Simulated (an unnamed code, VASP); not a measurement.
# KBa in VASP and in the unnamed code

```
K Ba
1.0
     4.37496    0.00000    0.00000
     0.00000    4.37496    0.00000
     0.00000    0.00000    7.12739
K Ba
1 1
Direct
  0.50000 0.50000 0.50000
  0.00000 0.00000 0.00000
```

Alike in both runs: functional PBE; k mesh 12 × 12 × 10; occupations gaussian, width 0.1 eV; no spin polarisation.

The unnamed code relaxed the structure, and its values are those at the end. VASP's run is a single point on that final structure, the one shown.

```csv
,VASP,unnamed code
version,VASP 6.6.1,unnamed code
potentials or method,"VASP PAW PBE potentials, release 64 (K_sv, Ba_sv)","scalar-relativistic, plane waves, PAW"
plane-wave cutoff (eV),520,420
valence electrons in the cell,19,19
```

```tsv
	VASP	unnamed code	unnamed code less VASP
gap on the k mesh at the Fermi level (eV)	none	none	-
pressure (GPa)	0.0	0.0	0.00
```

A gap of «none» marks a metal or a gap that the smearing closes.

Spin-orbit coupling is off throughout.

Cost of the runs:

|  | VASP | unnamed code |
| --- | --- | --- |
| wall time | not given | 174 s |
| run on | 1 core | 1 thread |
| processor | AMD EPYC 9R14 (Zen 4) | Arm Neoverse V1 |
| launch command | `mpirun -np 1 vasp_std > vasp.out` | `dft run input.yaml --threads 1 --pin off --max-ram 2560MiB --backend cpu --events-out ev --progress --plain --runs-dir out` |

Each run was timed once on a host shared with other jobs, which can slow it. The unnamed code's time covers its whole relaxation, of 8 steps. The unnamed code was a development build.
